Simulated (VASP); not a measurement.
A run of VASP 6.6.1 is set up as follows.

File INCAR:

```
SYSTEM = Hf2Pd2Se2Br2O3
ALGO = Normal
EDIFF = 1E-6
ENCUT = 520
GGA = PE
ISIF = 2
ISMEAR = -1
LASPH = .True.
LCHARG = .True.
LELF = .True.
LREAL = .False.
LVHAR = .True.
LWAVE = .False.
NBANDS = 53
NELM = 80
PREC = Accurate
SIGMA = 0.05
```

KPOINTS

```
k-points
0
Gamma
  4 4 2
  0 0 0
```

File POSCAR:

```
Hf2Pd2Se2Br2O3
1.0
    5.7589900000      0.0000000000      0.0000000000
   -2.8794900000      4.9874300000      0.0000000000
    0.0000000000      0.0000000000      8.5254700000
Hf Pd Se Br O
2 2 2 2 3
Direct
    0.3333300000      0.6666700000      0.5420100000
    0.6666700000      0.3333300000      0.5420100000
    0.3333300000      0.6666700000      0.1288000000
    0.6666700000      0.3333300000      0.1288000000
    0.3333300000      0.6666700000      0.8557200000
    0.6666700000      0.3333300000      0.8557200000
    0.0000000000      0.0000000000      0.1389500000
    0.0000000000      0.0000000000      0.6538400000
    0.5000000000      0.0000000000      0.4296300000
    0.0000000000      0.5000000000      0.4296300000
    0.5000000000      0.5000000000      0.4296300000
```

Potentials or basis: VASP PAW PBE potentials, release 64 (Hf_pv, Pd, Se, Br, O).

Command:

```sh
$ cat potpaw_PBE.64/Hf_pv/POTCAR potpaw_PBE.64/Pd/POTCAR potpaw_PBE.64/Se/POTCAR potpaw_PBE.64/Br/POTCAR potpaw_PBE.64/O/POTCAR > POTCAR
$ mpirun -np 1 vasp_std > vasp.out
```

**Question.** Estimate the pressure.

**Answer.** -0.5 GPa.

**Question.** Estimate the largest force.

**Answer.** 0.265 eV/Å.

**Question.** Predict the band gap on the k mesh.

**Answer.** Zero (bands 42 and 43 overlap by 0.08 eV).

Forces in eV/Å, atoms in the order of the input:
```
Hf   0.001 -0.001 -0.265
Hf  -0.001  0.001 -0.265
Pd   0.000  0.000 -0.004
Pd   0.000  0.000 -0.004
Se   0.000  0.000  0.049
Se   0.000  0.000  0.049
Br   0.000  0.000 -0.001
Br   0.000  0.000  0.004
O    0.000  0.000  0.145
O    0.000  0.000  0.145
O    0.000  0.000  0.146
```

Caveat: the k points lie up to 0.37 Å⁻¹ apart; spin-orbit coupling is left out, which moves the levels of the heavy elements.

Timing: the PBE single point behind this (11 atoms in its input) took 2.2 min of wall time on one MPI rank of Intel Xeon 6975P-C (Granite Rapids). The host was shared with other jobs, which can slow a run.
